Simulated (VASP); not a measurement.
Wanted: the native input for a VASP 6.6.1 run.

| Quantity | Value |
| --- | --- |
| Task | single point |
| Functional | PBEsol |
| Potentials or basis | VASP PAW PBE potentials, release 64 (Zr_sv, S) |
| Cutoff | 500 eV |
| k mesh | 7 × 5 × 3 |
| Occupations | gaussian, width 0.05 eV |
| Spin | no spin polarisation |
| Dipole correction | no |
| Further INCAR settings | ALGO = Normal; EDIFF = 1e-06; NBANDS = 60 |

The structure of ZrS2 lies in POSCAR:

```
ZrS2
1.0
    1.8136931898     -3.1414087540      0.0000000000
    0.0000000000      0.0000000000     -5.8807879990
   10.8821591386      6.2828175081     -1.4701969998
Zr S
4 8
Direct
    0.5000000000     -0.0520875000      0.2083500000
    0.0000000000     -0.1145875000      0.4583500000
    0.5000000000     -0.1770875000      0.7083500000
    0.0000000000     -0.2395875000      0.9583500000
    0.5000000000      0.7424941566      0.0416833333
    0.0000000000      0.6799941566      0.2916833333
    0.5000000000      0.6174941566      0.5416833333
    0.0000000000      0.5549941566      0.7916833333
    0.0000000000      0.2158308434      0.1250166667
    0.5000000000      0.1533308434      0.3750166667
    0.0000000000      0.0908308434      0.6250166667
    0.5000000000      0.0283308434      0.8750166667
```

The input as run:

INCAR

```
SYSTEM = ZrS2
PREC = Accurate
ENCUT = 500
EDIFF = 1E-6
ISMEAR = 0
SIGMA = 0.05
LREAL = .FALSE.
LASPH = .TRUE.
NELM = 120
ALGO = Normal
ISIF = 2
LWAVE = .FALSE.
LCHARG = .FALSE.
GGA = PS
NBANDS = 60
GGA_COMPAT = .FALSE.
```

KPOINTS

```
regular mesh
0
G
  7 5 3
  0 0 0
```

Potentials or basis: VASP PAW PBE potentials, release 64 (Zr_sv, S).

Run with:

```sh
$ cat potpaw_PBE.64/Zr_sv/POTCAR potpaw_PBE.64/S/POTCAR > POTCAR
$ mpirun -np 1 vasp_std > vasp.out
```

Results of the run:

| Quantity | Value |
| --- | --- |
| Pressure | 6.8 GPa |
| Largest force | 8.955 eV/Å |
| Band gap on the k mesh | 0.72 eV (least direct gap 0.89 eV) |

Caveat: the stress differs along the axes, from 0 to 12 GPa; semilocal functionals underestimate gaps, and a narrow one can read as zero; the PAW data sets were made with another functional, which shifts forces and pressure a little.

Run time: 18 min on 1 thread of Intel Xeon 8259CL, on a shared host, peak memory 0.55 GiB.
